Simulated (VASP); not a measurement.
# Te2Mo (P6_3/mmc) in VASP: single point with PBE

Aim: the single point of Te2Mo with PBE.

All numbers are computed with VASP 6.6.1; they aren't measurements. Logs are shortened: lines on timing, memory, paths and dates and some standing lists are left out, and cuts for length are marked.

## Step 1: The cell of the first run

Symmetry: P6_3/mmc, No. 194, hexagonal system. The conventional cell has a = 3.518 Å, b = 3.518 Å, c = 13.974 Å, α = 90.00°, β = 90.00°, γ = 120.00°. Within 3.7 Å of Te (site symmetry 3m) lie 3 Mo at 2.72 Å and 7 Te at 3.52 to 3.61 Å. Mo (site symmetry -6m2) has 6 Te at 2.72 Å and 6 Mo at 3.52 Å within 3.6 Å.

## Step 2: Single point, PBE

INCAR

```
  PREC = Accurate
  ENCUT = 500
  EDIFF = 1E-6
  ISMEAR = 0
  SIGMA = 0.1
  LREAL = False
  LASPH = True
  NELM = 120
  ALGO = Normal
  ISIF = 2
  LWAVE = False
  LCHARG = False
  GGA = PE
  NBANDS = 35
  GGA_COMPAT = False
```

KPOINTS

```
regular mesh
0
Gamma
  3 3 1
```

POSCAR

```
Te2Mo
1.0
    3.5182000000      0.0000000000      0.0000000000
   -1.7591000000      3.0468505800      0.0000000000
    0.0000000000      0.0000000000     13.9736000000
Te Mo
4 2
Direct
    0.3333333333      0.6666666667      0.6210000000
    0.6666666667      0.3333333333      0.1210000000
    0.3333333333      0.6666666667      0.8790000000
    0.6666666667      0.3333333333      0.3790000000
    0.3333333333      0.6666666667      0.2500000000
    0.6666666667      0.3333333333      0.7500000000
```

Potentials or basis: VASP PAW PBE potentials, release 64 (Te, Mo_sv).

Started as:

```console
$ cat potpaw_PBE.64/Te/POTCAR potpaw_PBE.64/Mo_sv/POTCAR > POTCAR
$ mpirun -np 1 vasp_std > vasp.out
```

OUTCAR:

```text
PREC = Accurate
   ENCUT = 500
   EDIFF = 1E-6
   ISMEAR = 0
   LREAL = False
   LASPH = True
   NELM = 120
   ISIF = 2
   GGA = PE

 ion  position               nearest neighbor table
   1  0.333  0.667  0.621-   6 2.72   6 2.72   6 2.72   3 3.61
   2  0.667  0.333  0.121-   5 2.72   5 2.72   5 2.72   4 3.61
   3  0.333  0.667  0.879-   6 2.72   6 2.72   6 2.72   1 3.61
   4  0.667  0.333  0.379-   5 2.72   5 2.72   5 2.72   2 3.61
   5  0.333  0.667  0.250-   2 2.72   4 2.72   2 2.72   4 2.72   2 2.72   4 2.72
   6  0.667  0.333  0.750-   1 2.72   3 2.72   1 2.72   3 2.72   1 2.72   3 2.72

  LATTYP: Found a hexagonal cell.
 ALAT       =     3.5182000000
 C/A-ratio  =     3.9718037633

  Lattice vectors:

 A1 = (   3.5182000000,   0.0000000000,   0.0000000000)
 A2 = (  -1.7591000000,   3.0468505800,   0.0000000000)
 A3 = (   0.0000000000,   0.0000000000,  13.9736000000)

Analysis of symmetry for initial positions (statically):
=====================================================================
 Subroutine PRICEL returns:
 Original cell was already a primitive cell.

 Routine SETGRP: Setting up the symmetry group for a
 hexagonal supercell.

 Subroutine GETGRP returns: Found 24 space group operations
 (whereof 12 operations were pure point group operations)
 out of a pool of 24 trial point group operations.

The static configuration has the point symmetry D_3d.
 The point group associated with its full space group is D_6h.

Analysis of symmetry for dynamics (positions and initial velocities):
=====================================================================
 Subroutine PRICEL returns:
 Original cell was already a primitive cell.

 Routine SETGRP: Setting up the symmetry group for a
 hexagonal supercell.

 Subroutine GETGRP returns: Found 24 space group operations
 (whereof 12 operations were pure point group operations)
 out of a pool of 24 trial point group operations.

The dynamic configuration has the point symmetry D_3d.
 The point group associated with its full space group is D_6h.

 Subroutine INISYM returns: Found 24 space group operations
 (whereof 12 operations are pure point group operations),
 and found     1 'primitive' translations

----------------------------------------------------------------------------------------

                                     Primitive cell

  volume of cell :     149.7890

  direct lattice vectors                    reciprocal lattice vectors
     3.518200000  0.000000000  0.000000000     0.284236257  0.164103879  0.000000000
    -1.759100000  3.046850580  0.000000000     0.000000000  0.328207759  0.000000000
     0.000000000  0.000000000 13.973600000     0.000000000  0.000000000  0.071563520

  length of vectors
     3.518200000  3.518200004 13.973600000     0.328207759  0.328207759  0.071563520

  position of ions in fractional coordinates (direct lattice)
     0.333333333  0.666666667  0.621000000
     0.666666667  0.333333333  0.121000000
     0.333333333  0.666666667  0.879000000
     0.666666667  0.333333333  0.379000000
     0.333333333  0.666666667  0.250000000
     0.666666667  0.333333333  0.750000000

  ion indices of the primitive-cell ions
   primitive index   ion index
                 1           1
                 2           2
                 3           3
                 4           4
                 5           5
                 6           6

----------------------------------------------------------------------------------------

 KPOINTS: regular mesh

Automatic generation of k-mesh.
 Grid dimensions read from file:
 generate k-points for:    3    3    1

 Generating k-lattice:

  Cartesian coordinates                     Fractional coordinates (reciprocal lattice)
     0.094745419  0.054701293  0.000000000     0.333333333  0.000000000  0.000000000
     0.000000000  0.109402586  0.000000000     0.000000000  0.333333333  0.000000000
     0.000000000  0.000000000  0.071563520     0.000000000  0.000000000  1.000000000

  Length of vectors
     0.109402586  0.109402586  0.071563520

  Shift w.r.t. Gamma in fractional coordinates (k-lattice)
     0.000000000  0.000000000  0.000000000

 Subroutine IBZKPT returns following result:
 ===========================================

 Found      3 irreducible k-points:

 Following reciprocal coordinates:
            Coordinates               Weight
  0.000000  0.000000  0.000000      1.000000
  0.333333  0.000000  0.000000      6.000000
  0.333333  0.333333  0.000000      2.000000
   k-points           NKPTS =      3   k-points in BZ     NKDIM =      3   number of bands    NBANDS=     35
   number of dos      NEDOS =    301   number of ions     NIONS =      6
   total plane-waves  NPLWV =  84672
   dimension x,y,z NGX =    28 NGY =   28 NGZ =  108
   dimension x,y,z NGXF=    56 NGYF=   56 NGZF=  216
   ions per type =               4   2
   NGX,Y,Z   is equivalent  to a cutoff of  13.23, 13.23, 12.85 a.u.
   NGXF,Y,Z  is equivalent  to a cutoff of  26.46, 26.46, 25.70 a.u.
 SYSTEM =  unknown system
   PREC   = accura    normal or accurate (medium, high low for compatibility)
   ISTART =      0    job   : 0-new  1-cont  2-samecut
   ICHARG =      2    charge: 1-file 2-atom 10-const
   ISPIN  =      1    spin polarized calculation?
   LNONCOLLINEAR =      F non collinear calculations
   LSORBIT =      F    spin-orbit coupling
   LASPH  =      T    aspherical Exc in radial PAW
   ENCUT  =  500.0 eV  36.75 Ry    6.06 a.u.   6.41  6.41 25.48*2*pi/ulx,y,z
   NELM   =    120;   NELMIN=  2; NELMDL= -5     # of ELM steps
   EDIFF  = 0.1E-05   stopping-criterion for ELM
   LREAL  =      F    real-space projection
   EDIFFG = 0.1E-04   stopping-criterion for IOM
   NSW    =      0    number of steps for IOM
   IBRION =     -1    ionic relax: 0-MD 1-quasi-New 2-CG
   NFREE  =      0    steps in history (QN), initial steepest desc. (CG)
   ISIF   =      2    stress and relaxation
   ISYM   =      2    0-nonsym 1-usesym 2-fastsym
   POTIM  = 0.5000    time-step for ionic-motion
   TEBEG  =    0.0;   TEEND  =   0.0 temperature during run
   PSTRESS=    0.0 pullay stress
   NELECT =      52.0000    total number of electrons
   NUPDOWN=      -1.0000    fix difference up-down
   EMIN   =  10.00;   EMAX   =-10.00  energy-range for DOS
   EFERMI =   0.00;   METHOD = LEGACY
   ISMEAR =     0;   SIGMA  =   0.10  broadening in eV -4-tet -1-fermi 0-gaus
   EFERMI_NEDOS =   21; number of points for ismear=-14 and -15
   IALGO  =     38    algorithm
   IMIX   =      4    mixing-type and parameters
     AMIX     =   0.40;   BMIX     =  1.00
     AMIX_MAG =   1.60;   BMIX_MAG =  1.00
  volume/ion in A,a.u.               =      24.96       168.47
  Fermi-wavevector in a.u.,A,eV,Ry     =   1.150578  2.174277 18.011787  1.323829
  Thomas-Fermi vector in A             =   2.287241
   LORBIT       =      0    0 simple, 1 ext, 2 COOP (PROOUT), +10 PAW based schemes
   GGA     = PE    functional components
   LHFCALC =     F    Hartree Fock is set to
   AEXX    =    0.0000 exact exchange contribution
   IVDW    =     0    specifies the selected vdW correction
   LEPSILON=     F    determine dielectric tensor
   LRPA    =     F    only Hartree local field effects (RPA)
 non-spin polarized calculation
 Gauss-broadening in eV      SIGMA  =   0.10
  energy-cutoff  :      500.00
  volume of cell :      149.79
 maximum number of plane-waves:      3799
 NGX is ok and might be reduce to    28

 number of electron      51.9999997 magnetization

 Free energy of the ion-electron system (eV)
  ---------------------------------------------------
  ext. energy  EPLUGINS =         0.00000000
  ---------------------------------------------------
  free energy    TOTEN  =       -36.12640922 eV

  energy without entropy =      -36.12640922  energy(sigma->0) =      -36.12640922

 E-fermi :   8.7272     XC(G=0): -10.4425

 val. band max:        8.2239708829   @ k =   0.3333   0.3333   0.0000
 cond. band min:       9.2222916884   @ k =   0.3333   0.3333   0.0000
 fundamental gap:      0.9983208055
 Fermi energy:         8.7271517712

 k-point     1 :       0.0000    0.0000    0.0000
  band No.  band energies     occupation
      1     -52.4716      2.00000
      2     -52.4716      2.00000
      3     -26.7235      2.00000
      4     -26.7235      2.00000
      5     -26.4872      2.00000
      6     -26.4872      2.00000
      7     -26.4872      2.00000
      8     -26.4872      2.00000
      9      -4.8980      2.00000
     10      -4.5699      2.00000
     11      -4.0564      2.00000
     12      -3.5469      2.00000
     13       2.2850      2.00000
     14       3.6083      2.00000
     15       5.0279      2.00000
     16       6.4440      2.00000
     17       6.4440      2.00000
     18       6.4614      2.00000
     19       6.4614      2.00000
     20       7.1494      2.00000
     21       7.1704      2.00000
     22       7.1704      2.00000
     23       7.2083      2.00000
     24       7.2083      2.00000
     25       7.8248      2.00000
     26       8.1923      2.00000
     27      11.0635      0.00000
     28      11.0635      0.00000
     29      11.1936      0.00000
     30      11.1936      0.00000
     31      11.3034      0.00000
     32      11.3034      0.00000
     33      11.5608      0.00000
     34      11.5608      0.00000
     35      13.8955      0.00000

 k-point     2 :       0.3333    0.0000    0.0000
  band No.  band energies     occupation
      1     -52.4642      2.00000
      2     -52.4642      2.00000
      3     -26.7016      2.00000
      4     -26.7016      2.00000
      5     -26.5860      2.00000
      6     -26.5860      2.00000
      7     -26.5103      2.00000
      8     -26.5103      2.00000
      9      -3.5170      2.00000
     10      -3.2460      2.00000
     11      -3.0364      2.00000
     12      -2.6954      2.00000
     13       3.2508      2.00000
     14       3.6442      2.00000
     15       4.0072      2.00000
     16       4.0775      2.00000
     17       4.3020      2.00000
     18       4.9040      2.00000
     19       5.9640      2.00000
     20       6.0593      2.00000
     21       6.1671      2.00000
     22       6.8551      2.00000
     23       6.9497      2.00000
     24       7.1683      2.00000
     25       7.3068      2.00000
     26       7.4679      2.00000
     27       9.3557      0.00000
     28       9.7532      0.00000
     29       9.9442      0.00000
     30       9.9765      0.00000
     31      10.3862      0.00000
     32      11.3922      0.00000
     33      11.5930      0.00000
     34      11.9461      0.00000
     35      13.1722      0.00000

 k-point     3 :       0.3333    0.3333    0.0000
  band No.  band energies     occupation
      1     -52.4605      2.00000
      2     -52.4605      2.00000
      3     -26.6906      2.00000
      4     -26.6906      2.00000
      5     -26.5871      2.00000
      6     -26.5871      2.00000
      7     -26.5698      2.00000
      8     -26.5698      2.00000
      9      -2.3709      2.00000
     10      -2.3709      2.00000
     11      -2.1758      2.00000
     12      -2.1758      2.00000
     13       3.2765      2.00000
     14       3.4541      2.00000
     15       3.4541      2.00000
     16       3.5263      2.00000
     17       3.9382      2.00000
     18       4.2778      2.00000
     19       4.7637      2.00000
     20       4.7637      2.00000
     21       5.0744      2.00000
     22       5.0744      2.00000
     23       6.3434      2.00000
     24       6.3434      2.00000
     25       7.9798      2.00000
     26       8.2240      2.00000
     27       9.2223      0.00000
     28       9.2223      0.00000
     29       9.3574      0.00000
     30      10.3816      0.00000
     31      10.5915      0.00000
     32      10.5915      0.00000
     33      12.0873      0.00000
     34      12.0873      0.00000
     35      12.4047      0.00000

------------------------ aborting loop because EDIFF is reached ----------------------------------------

  FORCE on cell =-STRESS in cart. coord.  units (eV):
  Direction    XX          YY          ZZ          XY          YZ          ZX
  --------------------------------------------------------------------------------------
  -------------------------------------------------------------------------------------
  Total        2.2093879      2.2093880      2.7341318      0.0000000      0.0000000      0.0000000
  in kB       23.6321141     23.6321142     29.2448927      0.0000000      0.0000000      0.0000000
  external PRESSURE =      25.5030403 kB  Pullay stress =       0.0000000 kB

 VOLUME and BASIS-vectors are now :
 -----------------------------------------------------------------------------
  energy-cutoff  :      500.00
  volume of cell :      149.79
      direct lattice vectors                 reciprocal lattice vectors
     3.518200000  0.000000000  0.000000000     0.284236257  0.164103879  0.000000000
    -1.759100000  3.046850580  0.000000000     0.000000000  0.328207759  0.000000000
     0.000000000  0.000000000 13.973600000     0.000000000  0.000000000  0.071563520

 POSITION                                       TOTAL-FORCE (eV/Angst)
 -----------------------------------------------------------------------------------
     -0.00000      2.03123      8.67761         0.000000     -0.000000      0.103963
      1.75910      1.01562      1.69081         0.000000      0.000000      0.103963
     -0.00000      2.03123     12.28279        -0.000000     -0.000000     -0.103963
      1.75910      1.01562      5.29599        -0.000000      0.000000     -0.103963
     -0.00000      2.03123      3.49340        -0.000000      0.000000     -0.000000
      1.75910      1.01562     10.48020         0.000000     -0.000000     -0.000000
 -----------------------------------------------------------------------------------
    total drift:                               -0.000000      0.000000     -0.000000

  FREE ENERGIE OF THE ION-ELECTRON SYSTEM (eV)
  ---------------------------------------------------
  free  energy   TOTEN  =       -36.1264092229 eV

  energy  without entropy=      -36.1264092229  energy(sigma->0) =      -36.12640922
```

It took 34 s on 1 thread of Intel Xeon 8481C, shared host; peak memory 0.26 GiB.

Results:

```
Free energy            : -36.1264 eV
Pressure               : 2.6 GPa
Largest force          : 0.104 eV/Å
Band gap on the k mesh : 1.00 eV
```

Forces in eV/Å, atoms in the order of the input:
```
Te   0.000  0.000  0.104
Te   0.000  0.000  0.104
Te   0.000  0.000 -0.104
Te   0.000  0.000 -0.104
Mo   0.000  0.000  0.000
Mo   0.000  0.000  0.000
```

Levels at points of the mesh, in eV from the valence-band top:
| k point | band 22 | band 23 | band 24 | band 25 | band 26 | band 27 | band 28 | band 29 | band 30 | band 31 |
| --- | --- | --- | --- | --- | --- | --- | --- | --- | --- | --- |
| (0.00, 0.00, 0.00) | -1.05 | -1.02 | -1.02 | -0.40 | -0.03 | 2.84 | 2.84 | 2.97 | 2.97 | 3.08 |

Caveat: the k points lie up to 0.69 Å⁻¹ apart; spin-orbit coupling is left out, which moves the levels of the heavy elements; this functional lacks dispersion, which binds layers or chains, so the pressure and a relaxed spacing across them are unreliable. Expect the measured gap to be larger: semilocal functionals such as PBE lack the derivative discontinuity.
